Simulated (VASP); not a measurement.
TeWSe: single point with PBEsol

The system is TeWSe, a slab with vacuum.

```xyz
3
Lattice="3.3818 0.0000 0.0000 -1.6909 2.9287 0.0000 0.0000 0.0000 25.0200" Properties=species:S:1:pos:R:3 pbc="T T T"
Se    0.0000    1.9525   13.9219
W     1.6909    0.9762   15.5371
Te    0.0000    1.9525   17.4009
```

```
Program             : VASP 6.6.1
Task                : single point
Functional          : PBEsol
Potentials or basis : VASP PAW PBE potentials, release 64 (Se, W_sv, Te)
Cutoff              : 400 eV
k mesh              : 12 × 12 × 1
Occupations         : gaussian, width 0.04 eV
Spin                : no spin polarisation
```

The largest force is 0.113 eV/Å and the band gap on the k mesh is 1.48 eV.

Forces on the atoms (eV/Å):
```
Se   0.000  0.000 -0.113
W    0.000  0.000  0.004
Te   0.000  0.000  0.108
```

Levels at points of the mesh, in eV from the valence-band top:
| k point | band 9 | band 10 | band 11 | band 12 | band 13 | band 14 | band 15 | band 16 | band 17 | band 18 |
| --- | --- | --- | --- | --- | --- | --- | --- | --- | --- | --- |
| (0.00, 0.00, 0.00) | -2.19 | -2.19 | -0.80 | -0.80 | -0.25 | 3.02 | 3.02 | 3.87 | 3.87 | 4.02 |
| (0.50, 0.00, 0.00) | -3.88 | -2.74 | -1.96 | -0.91 | -0.49 | 2.25 | 2.38 | 3.32 | 4.18 | 4.38 |

Run time: 84 s on 1 thread of Intel(R) Xeon(R) Processor (Emerald Rapids) (shared host), peak memory 0.34 GiB.

Caveat: the PAW data sets were made with another functional, which shifts forces and pressure a little; spin-orbit coupling is left out, which moves the levels of the heavy elements.
